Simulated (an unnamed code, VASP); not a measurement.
**Two plane-wave programs on GaCo**

INCAR

```
SYSTEM = GaCo
  ALGO = Normal
  EDIFF = 1E-7
  ENCUT = 520
  GGA = PE
  ISIF = 2
  ISMEAR = 0
  ISPIN = 2
  LASPH = .True.
  LCHARG = .False.
  LMAXMIX = 4
  LORBIT = 11
  LREAL = .False.
  LWAVE = .False.
  MAGMOM = -0.01 0.16
  NBANDS = 22
  NELM = 150
  PREC = Accurate
  SIGMA = 0.1
```

Contents of KPOINTS:

```
k-points
0
Gamma
  14 14 14
  0 0 0
```

POSCAR

```
GaCo
1.0
    2.8264838000      0.0000000000      0.0000000000
    0.0000000000      2.8264838000      0.0000000000
    0.0000000000      0.0000000000      2.8264838000
Ga Co
1 1
Direct
    0.5000000000      0.5000000000      0.5000000000
    0.0000000000      0.0000000000      0.0000000000
```

Input for the unnamed code:

```yaml
crystal:
  lattice:
    - [2.8264838, 0.0, 0.0]
    - [0.0, 2.8264838, 0.0]
    - [0.0, 0.0, 2.8264838]
  atoms:
    - { symbol: Ga, position: [0.5, 0.5, 0.5], spin: -0.01 }
    - { symbol: Co, position: [0.0, 0.0, 0.0], spin: 0.16 }
basis:
  ecutwfc: 420
kpoints:
  mp_grid: { grid: [14, 14, 14] }
hamiltonian:
  xc: pbe
scf:
  occupations: { method: gaussian, width: 0.1 }
output:
  forces: true
  stress: true
  eigenvalues: true
  populations: true
magnetization:
  spin_polarized: true
```

Alike in both runs: task single point; functional PBE; k mesh 14 × 14 × 14; occupations gaussian, width 0.1 eV; collinear spin.

|  | VASP | unnamed code |
| --- | --- | --- |
| version | VASP 6.6.1 | unnamed code |
| potentials or method | VASP PAW PBE potentials, release 64 (Ga_d, Co) | scalar-relativistic, plane waves, PAW |
| plane-wave cutoff (eV) | 520 | 420 |
| valence electrons in the cell | 22 | 30 |

|  | VASP | unnamed code | unnamed code less VASP |
| --- | --- | --- | --- |
| gap on the k mesh at the Fermi level (eV) | none | none | - |
| pressure (GPa) | 12.0 | 11.7 | -0.29 |
| net moment per atom (μB) | 0.00 | 0.00 | 0.000 |

A gap of «none» marks a metal or a gap that the smearing closes. VASP's potentials hold 22 valence electrons a cell and the unnamed code's 30, so a difference there can come from the potentials and not from the codes. The unnamed code's warnings: seeded moment not kept.

Run times:

|  | unnamed code | VASP |
| --- | --- | --- |
| wall time | 26 s | not given |
| run on | 1 thread | 1 core |
| processor | Arm Neoverse V1 | Intel Xeon Platinum 8488C (Sapphire Rapids) |
| launch command | `dft run input.yaml --threads 1 --pin off --max-ram 2560MiB --backend cpu --events-out ev --progress --plain --runs-dir out` | `mpirun -np 1 vasp_std > vasp.out` |

Each run was timed once on a host shared with other jobs, which can slow it. A run may also have computed things that aren't shown. The unnamed code was a development build. These times show the scale of the cost.
